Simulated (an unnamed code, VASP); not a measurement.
## Two plane-wave programs on BSbH2

```
CELL_PARAMETERS angstrom
3.99285 0.00000 0.00000
-1.99642 3.45791 0.00000
0.00000 0.00000 32.00000
ATOMIC_POSITIONS crystal
B 0.33333 0.66667 0.50876
Sb 0.66667 0.33333 0.49059
H 0.33333 0.66667 0.54648
H 0.66667 0.33333 0.43698
```

Change from the starting cell: biaxial strain +0.070, atoms relaxed.

Alike in both runs: functional PBE; dispersion D3(BJ); k mesh 9 × 9 × 1; occupations gaussian, width 0.02 eV; no spin polarisation.

The unnamed code relaxed the structure, and its values are those at the end. VASP's run is a single point on that final structure, the one shown.

|  | VASP | unnamed code |
| --- | --- | --- |
| version | VASP 6.6.1 | unnamed code |
| potentials or method | VASP PAW PBE potentials, release 64 (B, Sb_d_GW, H), cutoff 420 eV | scalar-relativistic, plane waves, PAW |
| valence electrons in the cell | 20 | 20 |

```csv
,VASP,unnamed code,unnamed code less VASP
gap on the k mesh at the Fermi level (eV),1.63,1.63,-0.002
least direct gap on the mesh (eV),1.63,1.63,-0.002
rms of the force components (eV/Å),0.008,0.001,-0.0073
```

The unnamed code's warnings: stress scf threshold loose.

Neither program's run includes spin-orbit coupling.
